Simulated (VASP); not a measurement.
# MgO (P6_3mc) in VASP: notebook, part 2 of 2

VASP 6.6.1. Earlier steps stand in the parts before.

**3. Single point, PBE**

This run uses another cell than the first one, of 12.18 Å³/atom.

File INCAR:

```
ALGO     = Normal         # electronic algorithm
EDIFF    = 1E-6           # SCF threshold, eV
ENCUT    = 600            # plane-wave cutoff, eV
GGA      = PE             # functional
GGA_COMPAT= F            
ISIF     = 2              # what is computed and relaxed
ISMEAR   = 0              # smearing method
LASPH    = T              # aspherical terms in the spheres
LCHARG   = F              # write CHGCAR
LREAL    = F              # projectors in reciprocal space
LWAVE    = F              # write WAVECAR
NBANDS   = 16             # bands
NELM     = 120            # most SCF steps
PREC     = Accurate       # precision mode
SIGMA    = 0.1            # smearing width, eV
```

File KPOINTS:

```
k-points
0
Gamma
  6 6 4
```

File POSCAR:

```
MgO
1.0
    3.3127795703      0.0000000000      0.0000000000
   -1.6563897851      2.8689512650      0.0000000000
    0.0000000000      0.0000000000      5.1262305099
Mg O
2 2
Direct
    0.3333333333      0.6666666667      0.4917356795
    0.6666666667      0.3333333333     -0.0082643205
    0.3333333333      0.6666666667      0.8832643205
    0.6666666667      0.3333333333      0.3832643205
```

Potentials or basis: VASP PAW PBE potentials, release 64 (Mg, O).

Run with:

```bash
> cat potpaw_PBE.64/Mg/POTCAR potpaw_PBE.64/O/POTCAR > POTCAR
> mpirun -np 1 vasp_std > vasp.out
```

OUTCAR:

```text
EDIFF = 1E-6
   ENCUT = 600
   GGA = PE
   ISIF = 2
   ISMEAR = 0
   LASPH = T
   LREAL = F
   NELM = 120
   PREC = Accurate

 ion  position               nearest neighbor table
   1  0.333  0.667  0.492-   4 1.99   4 1.99   4 1.99   3 2.01   2 3.20   2 3.20   2 3.20   2 3.20
                             2 3.20   2 3.20
   2  0.667  0.333  0.992-   3 1.99   3 1.99   3 1.99   4 2.01   1 3.20   1 3.20   1 3.20   1 3.20
                             1 3.20   1 3.20
   3  0.333  0.667  0.883-   2 1.99   2 1.99   2 1.99   1 2.01
   4  0.667  0.333  0.383-   1 1.99   1 1.99   1 1.99   2 2.01

  LATTYP: Found a hexagonal cell.
 ALAT       =     3.3127795703
 C/A-ratio  =     1.5474106867

  Lattice vectors:

 A1 = (   3.3127795703,   0.0000000000,   0.0000000000)
 A2 = (  -1.6563897851,   2.8689512650,   0.0000000000)
 A3 = (   0.0000000000,   0.0000000000,   5.1262305099)

Analysis of symmetry for initial positions (statically):
=====================================================================
 Subroutine PRICEL returns:
 Original cell was already a primitive cell.

 Routine SETGRP: Setting up the symmetry group for a
 hexagonal supercell.

 Subroutine GETGRP returns: Found 12 space group operations
 (whereof  6 operations were pure point group operations)
 out of a pool of 24 trial point group operations.

The static configuration has the point symmetry C_3v.
 The point group associated with its full space group is C_6v.

Analysis of symmetry for dynamics (positions and initial velocities):
=====================================================================
 Subroutine PRICEL returns:
 Original cell was already a primitive cell.

 Routine SETGRP: Setting up the symmetry group for a
 hexagonal supercell.

 Subroutine GETGRP returns: Found 12 space group operations
[... 121 lines left out ...]
   IALGO  =     38    algorithm
   IMIX   =      4    mixing-type and parameters
     AMIX     =   0.40;   BMIX     =  1.00
     AMIX_MAG =   1.60;   BMIX_MAG =  1.00
  volume/ion in A,a.u.               =      12.18        82.20
  Fermi-wavevector in a.u.,A,eV,Ry     =   1.129476  2.134400 17.357160  1.275715
  Thomas-Fermi vector in A             =   2.266169
   LORBIT       =      0    0 simple, 1 ext, 2 COOP (PROOUT), +10 PAW based schemes
   GGA     = PE    functional components
   LHFCALC =     F    Hartree Fock is set to
   AEXX    =    0.0000 exact exchange contribution
   IVDW    =     0    specifies the selected vdW correction
   LEPSILON=     F    determine dielectric tensor
   LRPA    =     F    only Hartree local field effects (RPA)
 non-spin polarized calculation
 Gauss-broadening in eV      SIGMA  =   0.10
  energy-cutoff  :      600.00
  volume of cell :       48.72
 maximum number of plane-waves:      1653
 NGX is ok and might be reduce to    28

 number of electron      15.9999997 magnetization

 Free energy of the ion-electron system (eV)
  ---------------------------------------------------
  ext. energy  EPLUGINS =         0.00000000
  ---------------------------------------------------
  free energy    TOTEN  =       -23.54059247 eV

  energy without entropy =      -23.54059247  energy(sigma->0) =      -23.54059247

 E-fermi :   1.3186     XC(G=0):  -9.6061

 val. band max:        0.8775838563   @ k =   0.0000   0.0000   0.0000
 cond. band min:       4.2795311931   @ k =   0.0000   0.0000   0.0000
 fundamental gap:      3.4019473368
 Fermi energy:         1.3185507349

 k-point     1 :       0.0000    0.0000    0.0000
  band No.  band energies     occupation
      1     -15.1908      2.00000
      2     -14.4732      2.00000
      3      -2.2511      2.00000
      4       0.2870      2.00000
      5       0.2870      2.00000
      6       0.5776      2.00000
[... 376 lines left out ...]
      3      -1.5591      2.00000
      4      -1.5591      2.00000
      5      -1.0813      2.00000
      6      -1.0813      2.00000
[... 8 lines left out ...]
     15      16.5814      0.00000
     16      16.5814      0.00000

------------------------ aborting loop because EDIFF is reached ----------------------------------------

  FORCE on cell =-STRESS in cart. coord.  units (eV):
  Direction    XX          YY          ZZ          XY          YZ          ZX
  --------------------------------------------------------------------------------------
  -------------------------------------------------------------------------------------
  Total       -0.1533627     -0.1533627     -0.1852892     -0.0000000      0.0000000      0.0000000
  in kB       -5.0433198     -5.0433198     -6.0932210     -0.0000000      0.0000000      0.0000000
  external PRESSURE =      -5.3932869 kB  Pullay stress =       0.0000000 kB

 VOLUME and BASIS-vectors are now :
 -----------------------------------------------------------------------------
  energy-cutoff  :      600.00
  volume of cell :       48.72
      direct lattice vectors                 reciprocal lattice vectors
     3.312779570  0.000000000  0.000000000     0.301861316  0.174279712  0.000000000
    -1.656389785  2.868951265  0.000000000     0.000000000  0.348559424  0.000000000
     0.000000000  0.000000000  5.126230510     0.000000000  0.000000000  0.195075114

 POSITION                                       TOTAL-FORCE (eV/Angst)
 -----------------------------------------------------------------------------------
     -0.00000      1.91263      2.52075         0.000000     -0.000000      0.001926
      1.65639      0.95632      5.08387        -0.000000     -0.000000      0.001926
     -0.00000      1.91263      4.52782         0.000000     -0.000000     -0.001926
      1.65639      0.95632      1.96470        -0.000000      0.000000     -0.001926
 -----------------------------------------------------------------------------------
    total drift:                               -0.000000     -0.000000     -0.001312

  FREE ENERGIE OF THE ION-ELECTRON SYSTEM (eV)
  ---------------------------------------------------
  free  energy   TOTEN  =       -23.5405924718 eV

  energy  without entropy=      -23.5405924718  energy(sigma->0) =      -23.54059247
```

OSZICAR:

```text
N       E                     dE             d eps       ncg     rms          rms(c)
DAV:   1     0.694870453948E+02    0.69487E+02   -0.79525E+03   672   0.977E+02
DAV:   2    -0.231601912799E+02   -0.92647E+02   -0.84540E+02   912   0.208E+02
DAV:   3    -0.277793351102E+02   -0.46191E+01   -0.46079E+01   800   0.483E+01
DAV:   4    -0.277991514800E+02   -0.19816E-01   -0.19816E-01   792   0.370E+00
DAV:   5    -0.277992510142E+02   -0.99534E-04   -0.99534E-04   792   0.253E-01    0.117E+01
DAV:   6    -0.236034978413E+02    0.41958E+01   -0.12484E+01   672   0.262E+01    0.398E+00
DAV:   7    -0.235476428371E+02    0.55855E-01   -0.18369E-01   672   0.344E+00    0.222E+00
DAV:   8    -0.235422937200E+02    0.53491E-02   -0.10419E-01   688   0.352E+00    0.517E-01
DAV:   9    -0.235397702315E+02    0.25235E-02   -0.31255E-03   848   0.517E-01    0.183E-01
DAV:  10    -0.235405675085E+02   -0.79728E-03   -0.16293E-03   688   0.265E-01    0.283E-02
DAV:  11    -0.235405916594E+02   -0.24151E-04   -0.16515E-05   784   0.268E-02    0.216E-02
DAV:  12    -0.235405924916E+02   -0.83226E-06   -0.11092E-05   696   0.287E-02    0.209E-03
DAV:  13    -0.235405924718E+02    0.19870E-07   -0.39515E-07   504   0.476E-03
   1 F= -.23540592E+02 E0= -.23540592E+02  d E =-.140904E-11
```

Run time: 19 s. Hardware: 1 thread of Intel Xeon Platinum 8259CL at 2.50GHz (Skylake/Cascade Lake), shared host; peak memory 0.18 GiB.

Results:

- Free energy: -23.5406 eV
- Pressure: -0.5 GPa
- Band gap on the k mesh: 3.40 eV

Stress tensor (GPa, compression positive):
```
-0.50  0.00  0.00
 0.00 -0.50  0.00
 0.00  0.00 -0.61
```

Levels at points of the mesh, in eV from the valence-band top:
```csv
k point,band 6,band 7,band 8,band 9,band 10,band 11
"(0.00, 0.00, 0.00)",-0.30,-0.30,0.00,3.40,8.36,10.02
"(0.50, 0.00, 0.00)",-1.11,-0.74,-0.42,7.79,7.93,9.10
"(0.00, 0.00, 0.50)",-0.45,-0.45,-0.45,5.84,5.84,12.88
"(0.50, 0.00, 0.50)",-0.78,-0.66,-0.66,7.32,7.32,10.64
```

**4. Relaxation of cell and atoms, PBE**

File INCAR:

```
SYSTEM = MgO
PREC = Accurate ; ENCUT = 600
EDIFF = 1E-7 ; ISMEAR = 0
SIGMA = 0.1 ; LREAL = .False.
LASPH = .True. ; NELM = 120
ALGO = Normal ; ISIF = 3
LWAVE = .False. ; LCHARG = .False.
GGA = PE ; IBRION = 2
NSW = 80 ; EDIFFG = -0.05
GGA_COMPAT = .False. ; NELMIN = 4
```

File KPOINTS:

```
Automatic mesh
0
Gamma
  6 6 4
  0 0 0
```

File POSCAR:

```
MgO
1.0
    3.1632211500      0.0000000000      0.0000000000
   -1.5816105750      2.7394298737      0.0000000000
    0.0000000000      0.0000000000      5.1377299018
Mg O
2 2
Direct
    0.3333333333      0.6666666667      0.4986104478
    0.6666666667      0.3333333333     -0.0013895522
    0.3333333333      0.6666666667      0.8763895522
    0.6666666667      0.3333333333      0.3763895522
```

Run with:

```bash
> cat potpaw_PBE.64/Mg/POTCAR potpaw_PBE.64/O/POTCAR > POTCAR
> mpirun -np 1 vasp_std > vasp.out
```

Wall time 98 s (1 thread of Intel Xeon Platinum 8259CL at 2.50GHz (Skylake/Cascade Lake), shared host); peak memory 0.2 GiB.

The run converged. Its results:

```
Free energy                           : -23.5339 eV
Relaxed volume                        : 12.13 Å³/atom
Relaxed cell                          : a = 3.311 Å, b = 3.311 Å, c = 5.111 Å, α = 90.00°, β = 90.00°, γ = 120.00°
Space group after relaxing (to 0.1 Å) : P6_3mc (No. 186)
Energy gained by relaxing             : 43.8 meV/atom
Ionic steps                           : 10
Pressure after relaxing               : 0.0 GPa
Band gap on the k mesh                : 3.42 eV
```

Step by step:
| step | energy change (eV) | largest force (eV/Å) | pressure (GPa) | volume (Å³) |
| --- | --- | --- | --- | --- |
| 1 | 0.0000 | 0.0831 | 12.62 | 44.52 |
| 2 | -0.1420 | 0.1331 | -3.71 | 50.41 |
| 3 | -0.1605 | 0.1304 | -0.15 | 48.78 |
| 4 | -0.1605 | 0.1307 | -0.36 | 48.86 |
| 5 | -0.1653 | 0.0953 | -0.35 | 48.84 |
| 6 | -0.1735 | 0.0079 | -0.35 | 48.75 |
| 7 | -0.1746 | 0.0234 | -0.38 | 48.70 |
| 8 | -0.1747 | 0.0325 | -0.39 | 48.69 |
| 9 | -0.1745 | 0.0445 | 0.51 | 48.30 |
| 10 | -0.1751 | 0.0012 | 0.01 | 48.51 |

Final structure:
```
CELL_PARAMETERS angstrom
3.31066 0.00000 0.00000
-1.65533 2.86711 0.00000
0.00000 0.00000 5.11093
ATOMIC_POSITIONS crystal
Mg 0.33333 0.66667 0.49144
Mg 0.66667 0.33333 0.99144
O 0.33333 0.66667 0.88356
O 0.66667 0.33333 0.38356
```

Levels at points of the mesh, in eV from the valence-band top:
```tsv
k point	band 5	band 6	band 7	band 8	band 9	band 10	band 11	band 12
(0.00, 0.00, 0.00)	-0.61	-0.31	-0.31	0.00	3.42	8.38	10.06	14.18
(0.50, 0.00, 0.00)	-1.63	-1.13	-0.75	-0.42	7.79	7.95	9.12	10.61
(0.00, 0.00, 0.50)	-0.46	-0.46	-0.46	-0.46	5.86	5.86	12.92	12.92
(0.50, 0.00, 0.50)	-0.80	-0.80	-0.66	-0.66	7.33	7.33	10.67	10.67
```

**5. The runs side by side**

| task | cell | gap on the mesh (eV) | pressure (GPa) |
| --- | --- | --- | --- |
| single point | a = 3.163, b = 3.163, c = 5.138 Å, angles 90.0, 90.0, 120.0°, 4 atoms, atomic positions A | 4.10 | 12.6 |
| single point | a = 3.313, b = 3.313, c = 5.126 Å, angles 90.0, 90.0, 120.0°, 4 atoms, atomic positions B | 3.40 | -0.5 |
| relaxation of cell and atoms | relaxed from a = 3.163, b = 3.163, c = 5.138 Å, angles 90.0, 90.0, 120.0°, 4 atoms, atomic positions A | 3.42 | 0.0 |

Alike in all rows: level PBE; potentials or basis VASP PAW PBE potentials, release 64 (Mg, O); no spin polarisation; k mesh 6 × 6 × 4; cutoff (eV) 600; smearing gaussian 0.1 eV.

Caveats: the cell stands under pressure (at least some runs).

Total energies depend on the potentials used, so only differences within one code and one set of settings carry meaning.
